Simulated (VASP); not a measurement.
Input of a VASP 6.6.1 run:

Contents of INCAR:

```
PREC = Accurate
ENCUT = 500
EDIFF = 1E-7
ISMEAR = 0
SIGMA = 0.1
LREAL = False
LASPH = True
NELM = 120
ALGO = Normal
ISIF = 3
LWAVE = False
LCHARG = False
IBRION = 2
NSW = 100
EDIFFG = -0.002
GGA_COMPAT = False
NELMIN = 4
```

KPOINTS

```
regular mesh
0
Gamma
  18 18 18
```

The input POSCAR:

```
Ta
1.0
   -1.6400000000      1.6400000000      1.6400000000
    1.6400000000     -1.6400000000      1.6400000000
    1.6400000000      1.6400000000     -1.6400000000
Ta
1
Direct
    0.0000000000      0.0000000000      0.0000000000
```

Potentials or basis: VASP PAW LDA potentials, release 64 (Ta_pv).

Run with:

```sh
$ cat potpaw_LDA.64/Ta_pv/POTCAR > POTCAR
$ mpirun -np 1 vasp_std > vasp.out
```

Q: Estimate the relaxed cell.

A: a = 2.821 Å, b = 2.821 Å, c = 2.821 Å, α = 109.47°, β = 109.47°, γ = 109.47°.

Q: Predict the relaxed volume.

A: 17.28 Å³/atom.

Q: Predict the space group after relaxing (to 0.1 Å).

A: Im-3m (No. 229).

Q: What does it give for the band gap on the k mesh?

A: Zero (an odd number of electrons rules out a gap without spin polarisation).

The path:
```tsv
step	energy change (eV)	largest force (eV/Å)	pressure (GPa)	volume (Å³)
1	0.0000	0.0000	-4.49	17.64
2	0.0275	0.0000	12.60	16.41
3	-0.0052	0.0000	-0.11	17.28
4	-0.0052	0.0000	-0.01	17.28
```

Caveat: spin-orbit coupling is left out, which moves the levels of the heavy elements.

The LDA cell relaxation behind this took 47 s on one MPI rank of Intel Xeon 8481C. The host was shared with other jobs.
